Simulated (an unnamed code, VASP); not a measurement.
Al5Cu: VASP beside the unnamed code

File POSCAR:

```
Al5Cu
1.0
    2.8445970699     -0.0000000289      0.0000000000
   -1.4222985100      2.4634933405      0.0000000000
    0.0000000000      0.0000000000     13.3656923000
Al Cu
5 1
Direct
    0.0000000000      0.0000000000      0.0000000000
    0.3333333333      0.6666666667      0.8251470000
    0.6666666667      0.3333333333      0.6507920000
    0.3333333333      0.6666666667      0.3492080000
    0.6666666667      0.3333333333      0.1748530000
    0.0000000000      0.0000000000      0.5000000000
```

Contents of INCAR.step1:

```
PREC = Accurate
ENCUT = 520
ISMEAR = 0
SIGMA = 0.1
LREAL = F
LASPH = T
NELM = 60
NBANDS = 22
GGA = PE
ALGO = Normal
EDIFF = 1E-4
LWAVE = T
LCHARG = F
```

Contents of INCAR.step2:

```
PREC = Accurate
ENCUT = 520
EDIFF = 1E-6
ISMEAR = 0
SIGMA = 0.1
LREAL = F
LASPH = T
NELM = 60
ALGO = Normal
ISIF = 2
LWAVE = F
LCHARG = T
METAGGA = R2SCAN
LMIXTAU = T
LELF = T
LVHAR = T
NBANDS = 22
ISTART = 1
```

Contents of KPOINTS:

```
Automatic mesh
0
Gamma
  18 18 4
```

Input for the unnamed code:

```yaml
crystal:
  lattice:
    - [2.8445970699, -2.89e-08, 0.0]
    - [-1.42229851, 2.4634933405, 0.0]
    - [0.0, 0.0, 13.3656923]
  atoms:
    - { symbol: Al, position: [0.0, 0.0, 0.0] }
    - { symbol: Al, position: [0.3333333333, 0.6666666667, 0.825147] }
    - { symbol: Al, position: [0.6666666667, 0.3333333333, 0.650792] }
    - { symbol: Al, position: [0.3333333333, 0.6666666667, 0.349208] }
    - { symbol: Al, position: [0.6666666667, 0.3333333333, 0.174853] }
    - { symbol: Cu, position: [0.0, 0.0, 0.5] }
basis:
  ecutwfc: 500
kpoints:
  mp_grid: { grid: [18, 18, 4] }
  band_path:
    path:
      - [[0.0, 0.0, 0.0], [0.5, 0.0, 0.0], [0.33333333, 0.33333333, 0.0], [0.0, 0.0, 0.0], [0.0, 0.0, 0.5], [0.5, 0.0, 0.5], [0.33333333, 0.33333333, 0.5], [0.0, 0.0, 0.5]]
      - [[0.5, 0.0, 0.5], [0.5, 0.0, 0.0]]
      - [[0.33333333, 0.33333333, 0.5], [0.33333333, 0.33333333, 0.0]]
    npoints: 14
hamiltonian:
  xc: r2scan
scf:
  occupations: { method: gaussian, width: 0.1 }
  n_extra_bands: 15
output:
  forces: true
  stress: true
  eigenvalues: true
  populations: true
  dos: { projected: true, de: 0.02, nscf_kmesh: { grid: [22, 22, 5] } }
  bader: true
```

Alike in both runs: task single point; functional r2SCAN; k mesh 18 × 18 × 4; occupations gaussian, width 0.1 eV; no spin polarisation.

|  | VASP | unnamed code |
| --- | --- | --- |
| version | VASP 6.6.1 | unnamed code |
| potentials or method | VASP PAW PBE potentials, release 64 (Al, Cu) | scalar-relativistic, plane waves, PAW |
| plane-wave cutoff (eV) | 520 | 500 |
| valence electrons in the cell | 26 | 34 |

The unnamed code gave:

```
gap on the k mesh at the Fermi level (eV)                     : none
pressure (GPa)                                                : -3.1
traceless stress, the component that is largest in VASP (GPa) : 0.17
rms of the force components (eV/Å)                            : 0.014
```

Which values does VASP return?

gap on the k mesh at the Fermi level (eV): none; pressure (GPa): -3.3; traceless stress, the component that is largest in VASP (GPa): 0.21; rms of the force components (eV/Å): 0.008.

VASP's potentials were made for PBE, not for r2SCAN. Atom by atom the forces differ by 0.006 eV/Å (rms over components). A gap of «none» marks a metal or a gap that the smearing closes. VASP's potentials hold 26 valence electrons a cell and the unnamed code's 34, so a difference there can come from the potentials and not from the codes.

Run times:

|  | VASP | unnamed code |
| --- | --- | --- |
| wall time | not given | 39 s |
| run on | 1 core | 4 threads |
| processor | Intel Xeon Platinum 8259CL (Skylake/Cascade Lake) | Arm Neoverse V2 |
| launch command | `mpirun -np 1 vasp_std > vasp.out` | `dft run input.yaml --threads 4 --pin off --max-ram 8192MiB --backend cpu --events-out ev --progress --plain --runs-dir out` |

Each time is that of a single run on a host shared with other jobs, which can slow it. A time includes anything else that the run computed. The unnamed code was a development build. These times show the scale of the cost.
